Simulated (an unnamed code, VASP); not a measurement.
**One calculation of Hf, two programs**

```
Hf
1.0
     0.00000    2.24220    2.22000
     2.24220    0.00000    2.22000
     2.24220    2.24220    0.00000
Hf
1
Direct
  0.00000 0.00000 0.00000
```

Change from the starting cell: equal xx and yy strain of +1 %, PAW files.

Alike in both runs: task electric field gradients; functional PBEsol; k mesh 16 × 16 × 16; occupations fermi-dirac, width 0.03 eV; no spin polarisation.

|  | VASP | unnamed code |
| --- | --- | --- |
| version | VASP 6.6.1 | unnamed code |
| potentials or method | VASP PAW PBE potentials, release 64 (Hf_pv) | PAW with the unnamed code's default frozen-core files, scalar-relativistic |
| plane-wave cutoff (eV) | 520 | 420 |
| valence electrons in the cell | 10 | 26 |

VASP gave:

```
pressure (GPa)                                                : -4.0
traceless stress, the component that is largest in VASP (GPa) : 0.10
size of Vzz on the site where it differs most (V/Å²)          : 9.5
```

Problem. What did the unnamed code give for the same quantities?

Solution. Pressure (GPa): -3.6; traceless stress, the component that is largest in VASP (GPa): 0.09; size of Vzz on the site where it differs most (V/Å²): 10.8.

VASP's potentials were made for PBE, not for PBEsol. With one functional, cell and mesh, what is left measures potentials, basis and numerics. VASP's potentials hold 10 valence electrons a cell and the unnamed code's 26, so a difference there can come from the potentials and not from the codes.

Spin-orbit coupling is off throughout.

Cost of the runs:

- unnamed code: 6.8 s of wall time on 1 thread of an Intel Xeon 6975P-C (Granite Rapids), started by `dft run input.yaml --threads 1 --pin off --max-ram 3072MiB --backend cpu --events-out ev --progress --plain --runs-dir out`.

Each run was timed once on a shared host, so it is rough. A run may also have computed things that aren't shown. The unnamed code was a development build.
